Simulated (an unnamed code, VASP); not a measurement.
# Cr in VASP and in the unnamed code

File POSCAR:

```
Cr
1.0
    0.0000000000      2.6201435158      2.6201435158
    2.6201435158      0.0000000000      2.6201435158
    2.6201435158      2.6201435158      0.0000000000
Cr
2
Direct
    1.0000000000      0.0000000000      0.0000000000
    0.5000000000      0.5000000000      0.5000000000
```

The input INCAR.step1:

```
PREC = Accurate
ENCUT = 550
ISMEAR = -1
SIGMA = 0.05
LREAL = False
LASPH = True
NELM = 200
ISPIN = 2
MAGMOM = 3.171 -3.171
LMAXMIX = 4
NBANDS = 23
GGA = PE
ALGO = Normal
EDIFF = 1E-5
LWAVE = True
LCHARG = False
GGA_COMPAT = False
```

File INCAR.step2:

```
PREC = Accurate
ENCUT = 550
EDIFF = 1E-6
ISMEAR = -1
SIGMA = 0.05
LREAL = False
LASPH = True
NELM = 200
ALGO = Normal
ISIF = 2
LWAVE = False
LCHARG = False
ISPIN = 2
MAGMOM = 3.171 -3.171
LORBIT = 11
LMAXMIX = 4
METAGGA = R2SCAN
LMIXTAU = True
NBANDS = 23
ISTART = 1
GGA_COMPAT = False
```

File KPOINTS:

```
regular mesh
0
Gamma
  12 12 12
```

Input for the unnamed code:

```yaml
crystal:
  lattice:
    - [0.0, 2.6201435158, 2.6201435158]
    - [2.6201435158, 0.0, 2.6201435158]
    - [2.6201435158, 2.6201435158, 0.0]
  atoms:
    - { symbol: Cr, position: [1.0, 0.0, 0.0], spin: 3.171 }
    - { symbol: Cr, position: [0.5, 0.5, 0.5], spin: -3.171 }
hamiltonian:
  xc: r2scan
  pseudopotentials:
    kind: paw
    paw:
      Cr: "pseudopotentials/Cr.paw"
basis:
  ecutwfc: 500
  fft_grid_basis: typed
kpoints:
  mp_grid: { grid: [12, 12, 12], shift: [0, 0, 0] }
magnetization:
  spin_polarized: true
scf:
  occupations: { method: fermi_dirac, width: 0.05 }
  lower_state_search: "off"
output:
  stress: true
```

Alike in both runs: task single point; functional r2SCAN; k mesh 12 × 12 × 12; occupations fermi-dirac, width 0.05 eV; collinear spin.

|  | VASP | unnamed code |
| --- | --- | --- |
| version | VASP 6.6.1 | unnamed code |
| potentials or method | VASP PAW PBE potentials, release 64 (Cr_pv) | plane waves (500 eV) with PAW, scalar-relativistic |
| plane-wave cutoff (eV) | 550 | 500 |
| valence electrons in the cell | 24 | 28 |

The unnamed code gave:

- pressure (GPa): -5.2
- net moment per atom (μB): 0.00
- size of the moment on the site where the two differ most (μB): 3.43

Problem. Which values does VASP return?

Solution. Pressure (GPa): -5.0; net moment per atom (μB): 0.00; size of the moment on the site where the two differ most (μB): 3.63.

VASP's potentials were made for PBE, not for r2SCAN. Site moments also hang on the region over which each program counts them. VASP's potentials hold 24 valence electrons a cell and the unnamed code's 28, so a difference there can come from the potentials and not from the codes. The unnamed code's warnings: stability check not made.

Cost of the runs:

- unnamed code: 20 s of wall time on 1 thread of an Intel Xeon Platinum 8259CL (Skylake/Cascade Lake), started by `dft run input.yaml --threads 1 --pin off --max-ram 3584MiB --backend cpu --events-out ev --progress --plain --runs-dir out`.

Each run was timed once on a shared host, so it is rough. A run may also have computed things that aren't shown. The unnamed code was a development build. These times show the scale of the cost.
